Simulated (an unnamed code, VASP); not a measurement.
# Two plane-wave programs on TiH6

```
CELL_PARAMETERS angstrom
3.87286 0.00000 0.00000
0.00000 3.87286 0.00000
0.00000 0.00000 3.87286
ATOMIC_POSITIONS crystal
Ti 0.50000 0.50000 0.50000
H 0.64052 0.00000 0.00000
H 0.35948 0.00000 0.00000
H 0.00000 0.64052 0.00000
H 0.00000 0.35948 0.00000
H 0.00000 0.00000 0.64052
H 0.00000 0.00000 0.35948
```

Alike in both runs: task relaxation of cell and atoms; functional PBE; k mesh 4 × 4 × 4; occupations gaussian, width 0.1 eV; no spin polarisation.

|  | VASP | unnamed code |
| --- | --- | --- |
| version | VASP 6.6.1 | unnamed code |
| potentials or method | VASP PAW PBE potentials, release 64 (Ti_sv, H), cutoff 500 eV | scalar-relativistic, plane waves, PAW |
| valence electrons in the cell | 18 | 18 |

```tsv
	VASP	unnamed code	unnamed code less VASP
gap on the k mesh at the Fermi level, each at its own relaxed structure (eV)	none	none	-
relaxed volume (Å³/atom)	5.28	5.01	-0.272
relaxed length of the cell vector where the two differ most in proportion (Å)	3.331	3.273	-0.0582
```

A gap of «none» marks a metal or a gap that the smearing closes. One of these differences is far larger than is usual between the two programs; its cause wasn't traced.

The k mesh is coarse, so the values compare programs but aren't converged. Noted on VASP's run: the volume moved by over 15 %.

Cost of the runs:

- unnamed code: 4.9 s of wall time on 1 thread of an Intel Xeon at 2.7 GHz, started by `dft run input.yaml --threads 1 --pin off --max-ram 2560MiB --backend cpu --events-out ev --progress --plain --runs-dir out`.

Each run was timed once on a shared host, so it is rough. The unnamed code's time covers its whole relaxation, of 7 steps. The unnamed code was a development build.
